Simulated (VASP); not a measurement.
# Tl (P6_3/mmc) in VASP: further runs, part 2 of 2

VASP 6.6.1. The steps go on from the part before.

### 3 Single point, r2SCAN

File POSCAR:

```
Tl
1.0
    3.5390101918      0.0000000000      0.0000000000
   -1.7695050959      3.0648727304      0.0000000000
    0.0000000000      0.0000000000      5.5624920705
Tl
2
Direct
    0.3333333333      0.6666666667      0.2500000000
    0.6666666667      0.3333333333      0.7500000000
```

File INCAR.step1:

```
  PREC = Accurate
  ENCUT = 520
  ISMEAR = -1
  SIGMA = 0.1
  LREAL = F
  LASPH = T
  NELM = 100
  NBANDS = 20
  GGA = PE
  ALGO = Normal
  EDIFF = 1E-4
  LWAVE = T
  LCHARG = F
```

File INCAR.step2:

```
  PREC = Accurate
  ENCUT = 520
  EDIFF = 1E-7
  ISMEAR = -1
  SIGMA = 0.1
  LREAL = F
  LASPH = T
  NELM = 100
  ALGO = Normal
  ISIF = 2
  LWAVE = F
  LCHARG = F
  METAGGA = R2SCAN
  LMIXTAU = T
  NBANDS = 20
  ISTART = 1
```

File KPOINTS:

```
Automatic mesh
0
Gamma
  2 2 1
```

Potentials or basis: VASP PAW PBE potentials, release 64 (Tl_d).

Launch:

```console
$ cat potpaw_PBE.64/Tl_d/POTCAR > POTCAR
$ cp INCAR.step1 INCAR
$ mpirun -np 1 vasp_std > vasp.out
$ cp INCAR.step2 INCAR
$ mpirun -np 1 vasp_std > vasp.out
```

OUTCAR:

```text
PREC = Accurate
   ENCUT = 520
   EDIFF = 1E-7
   ISMEAR = -1
   LREAL = F
   LASPH = T
   NELM = 100
   ISIF = 2
   METAGGA = R2SCAN
   ISTART = 1

 ion  position               nearest neighbor table
   1  0.333  0.667  0.250-   2 3.45   2 3.45   2 3.45   2 3.45   2 3.45   2 3.45
   2  0.667  0.333  0.750-   1 3.45   1 3.45   1 3.45   1 3.45   1 3.45   1 3.45

  LATTYP: Found a hexagonal cell.
 ALAT       =     3.5390101918
 C/A-ratio  =     1.5717649199

  Lattice vectors:

 A1 = (   3.5390101918,   0.0000000000,   0.0000000000)
 A2 = (  -1.7695050959,   3.0648727304,   0.0000000000)
 A3 = (   0.0000000000,   0.0000000000,   5.5624920705)

Analysis of symmetry for initial positions (statically):
=====================================================================
 Subroutine PRICEL returns:
 Original cell was already a primitive cell.

 Routine SETGRP: Setting up the symmetry group for a
 hexagonal supercell.

 Subroutine GETGRP returns: Found 24 space group operations
 (whereof 12 operations were pure point group operations)
 out of a pool of 24 trial point group operations.

The static configuration has the point symmetry D_3d.
[... 144 lines left out ...]
 fundamental gap:      1.4427432086
 Fermi energy:         6.0172256719

 k-point     1 :       0.0000    0.0000    0.0000
  band No.  band energies     occupation
      1      -6.1519      2.00000
      2      -5.9643      2.00000
      3      -5.8594      2.00000
      4      -5.8594      2.00000
      5      -5.8486      2.00000
      6      -5.8486      2.00000
[... 12 lines left out ...]
     19      16.9431      0.00000
     20      17.0687      0.00000

 k-point     2 :       0.5000    0.0000    0.0000
  band No.  band energies     occupation
      1      -6.2122      2.00000
      2      -6.1366      2.00000
      3      -6.0127      2.00000
      4      -5.9599      2.00000
      5      -5.7882      2.00000
      6      -5.7749      2.00000
[... 12 lines left out ...]
     19      14.2799      0.00000
     20      16.0480      0.00000

------------------------ aborting loop because EDIFF is reached ----------------------------------------

  FORCE on cell =-STRESS in cart. coord.  units (eV):
  Direction    XX          YY          ZZ          XY          YZ          ZX
  --------------------------------------------------------------------------------------
  -------------------------------------------------------------------------------------
  Total        0.3278378      0.3278378      7.3234516     -0.0000000      0.0000000      0.0000000
  in kB        8.7057440      8.7057440    194.4745331     -0.0000000      0.0000000      0.0000000
  external PRESSURE =      70.6286737 kB  Pullay stress =       0.0000000 kB

 VOLUME and BASIS-vectors are now :
 -----------------------------------------------------------------------------
  energy-cutoff  :      520.00
  volume of cell :       60.33
      direct lattice vectors                 reciprocal lattice vectors
     3.539010192  0.000000000  0.000000000     0.282564883  0.163138911  0.000000000
    -1.769505096  3.064872730  0.000000000     0.000000000  0.326277822  0.000000000
     0.000000000  0.000000000  5.562492071     0.000000000  0.000000000  0.179775537

 POSITION                                       TOTAL-FORCE (eV/Angst)
 -----------------------------------------------------------------------------------
     -0.00000      2.04325      1.39062        -0.000000      0.000000      0.000000
      1.76951      1.02162      4.17187         0.000000     -0.000000      0.000000
 -----------------------------------------------------------------------------------
    total drift:                               -0.000000      0.000000     -0.000000

  FREE ENERGIE OF THE ION-ELECTRON SYSTEM (eV)
  ---------------------------------------------------
  free  energy   TOTEN  =      -106.1885468659 eV

  energy  without entropy=     -106.1867328601  energy(sigma->0) =     -106.18763986
```

OUTCAR.step1:

```text
PREC = Accurate
   ENCUT = 520
   ISMEAR = -1
   LREAL = F
   LASPH = T
   NELM = 100
[... 243 lines left out ...]
 -----------------------------------------------------------------------------------
     -0.00000      2.04325      1.39062        -0.000000      0.000000      0.000000
      1.76951      1.02162      4.17187         0.000000     -0.000000      0.000000
 -----------------------------------------------------------------------------------
    total drift:                               -0.000000      0.000000     -0.000000

  FREE ENERGIE OF THE ION-ELECTRON SYSTEM (eV)
  ---------------------------------------------------
  free  energy   TOTEN  =        -4.2211950056 eV

  energy  without entropy=       -4.2183474441  energy(sigma->0) =       -4.21977122
```

Wall time 45 s (1 thread of Intel Xeon 6975P-C (Granite Rapids), shared host); peak memory 0.18 GiB.

The run converged, but its numbers aren't listed here, since they failed a check.

Caveat: the k points lie up to 1.13 Å⁻¹ apart, too coarse for converged energies, forces and pressures; the mesh shows a gap though the element is a metal; the PAW data sets were made with another functional, which shifts forces and pressure a little; spin-orbit coupling is left out, which moves the levels of the heavy elements.

### 4 Single point, r2SCAN

POSCAR is that of step 3.

File INCAR.step1:

```
PREC = Accurate
ENCUT = 520
ISMEAR = -1
SIGMA = 0.1
LREAL = F
LASPH = T
NELM = 100
NBANDS = 20
GGA = PE
ALGO = Normal
EDIFF = 1E-4
LWAVE = T
LCHARG = F
```

File INCAR.step2:

```
PREC = Accurate
ENCUT = 520
EDIFF = 1E-7
ISMEAR = -1
SIGMA = 0.1
LREAL = F
LASPH = T
NELM = 100
ALGO = Normal
ISIF = 2
LWAVE = F
LCHARG = T
METAGGA = R2SCAN
LMIXTAU = T
LELF = T
LVHAR = T
NBANDS = 20
ISTART = 1
```

File KPOINTS:

```
regular mesh
0
Gamma
  10 10 6
```

Launch:

```console
$ cat potpaw_PBE.64/Tl_d/POTCAR > POTCAR
$ cp INCAR.step1 INCAR
$ mpirun -np 1 vasp_std > vasp.out
$ cp INCAR.step2 INCAR
$ mpirun -np 1 vasp_std > vasp.out
```

Run time: 4.4 min. Hardware: 1 thread of Intel Xeon 8481C, shared host; peak memory 0.21 GiB.

The run converged. Its results:

```yaml
Free_energy: -106.3739 eV
Pressure: 0.0 GPa
Band_gap_on_the_k_mesh: zero (bands 13 and 14 overlap by 5.74 eV)
```

Stress tensor (GPa, compression positive):
```
-0.21  0.00  0.00
 0.00 -0.21  0.00
 0.00  0.00  0.28
```

Levels at points of the mesh, in eV from the Fermi level:
| k point | band 10 | band 11 | band 12 | band 13 | band 14 | band 15 | band 16 | band 17 |
| --- | --- | --- | --- | --- | --- | --- | --- | --- |
| (0.00, 0.00, 0.00) | -11.71 | -10.15 | -5.29 | -2.68 | 7.59 | 7.59 | 9.67 | 9.67 |
| (0.50, 0.00, 0.00) | -11.66 | -6.15 | -4.94 | -0.75 | 0.62 | 1.34 | 3.70 | 3.87 |
| (0.00, 0.00, 0.50) | -11.81 | -8.71 | -8.71 | 3.49 | 3.49 | 8.58 | 8.58 | 8.58 |
| (0.50, 0.00, 0.50) | -11.70 | -5.11 | -5.11 | -2.19 | -2.19 | 5.38 | 5.38 | 6.12 |

Caveat: the PAW data sets were made with another functional, which shifts forces and pressure a little; spin-orbit coupling is left out, which moves the levels of the heavy elements.

### 5 Single point, r2SCAN

POSCAR is that of step 4.

File INCAR.step1:

```
PREC     = Accurate       # precision mode
ENCUT    = 520            # plane-wave cutoff, eV
ISMEAR   = -1             # smearing method
SIGMA    = 0.1            # smearing width, eV
LREAL    = False          # projectors in reciprocal space
LASPH    = True           # aspherical terms in the spheres
NELM     = 80             # most SCF steps
NBANDS   = 20             # bands
GGA      = PE             # functional
ALGO     = Normal         # electronic algorithm
EDIFF    = 1E-4           # SCF threshold, eV
LWAVE    = True           # write WAVECAR
LCHARG   = False          # write CHGCAR
```

File INCAR.step2:

```
PREC     = Accurate       # precision mode
ENCUT    = 520            # plane-wave cutoff, eV
EDIFF    = 1E-6           # SCF threshold, eV
ISMEAR   = -1             # smearing method
SIGMA    = 0.1            # smearing width, eV
LREAL    = False          # projectors in reciprocal space
LASPH    = True           # aspherical terms in the spheres
NELM     = 80             # most SCF steps
ALGO     = Normal         # electronic algorithm
ISIF     = 2              # what is computed and relaxed
LWAVE    = False          # write WAVECAR
LCHARG   = False          # write CHGCAR
METAGGA  = R2SCAN         # meta-GGA
LMIXTAU  = True         
NBANDS   = 20             # bands
ISTART   = 1
```

File KPOINTS:

```
Automatic mesh
0
Gamma
  8 8 5
```

Launch:

```console
$ cat potpaw_PBE.64/Tl_d/POTCAR > POTCAR
$ cp INCAR.step1 INCAR
$ mpirun -np 1 vasp_std > vasp.out
$ cp INCAR.step2 INCAR
$ mpirun -np 1 vasp_std > vasp.out
```

Wall time 2.8 min (1 thread of Intel Xeon (Emerald Rapids), shared host); peak memory 0.19 GiB.

The run converged. Its results:

```yaml
Free_energy: -106.3398 eV
Pressure: 0.2 GPa
Band_gap_on_the_k_mesh: zero (bands 13 and 14 overlap by 3.73 eV)
```

Stress tensor (GPa, compression positive):
```
-0.29  0.00  0.00
 0.00 -0.29  0.00
 0.00  0.00  1.16
```

Levels at points of the mesh, in eV from the Fermi level:
```csv
k point,band 10,band 11,band 12,band 13,band 14,band 15,band 16,band 17
"(0.00, 0.00, 0.00)",-11.69,-10.13,-5.27,-2.67,7.60,7.60,9.68,9.68
"(0.50, 0.00, 0.00)",-11.64,-6.14,-4.93,-0.73,0.64,1.36,3.71,3.88
```

Caveat: the PAW data sets were made with another functional, which shifts forces and pressure a little; spin-orbit coupling is left out, which moves the levels of the heavy elements.

### 6 Overview

```csv
k mesh,gap on the mesh (eV),pressure (GPa)
3 × 3 × 2,none,0.1
10 × 10 × 6,none,0.0
8 × 8 × 5,none,0.2
```

Alike in all rows: task single point; level r2SCAN; potentials or basis VASP PAW PBE potentials, release 64 (Tl_d); no spin polarisation; cell as given; cutoff (eV) 520; smearing fermi-dirac 0.1 eV.

Caveats: some runs use coarse meshes; the PAW data sets were made with another functional, which shifts forces and pressure a little; spin-orbit coupling is left out, which moves the levels of the heavy elements.

Total energies depend on the potentials used, so only differences within one code and one set of settings carry meaning.

The gap in the log of VASP goes by the Fermi energy; the results here count the filled bands.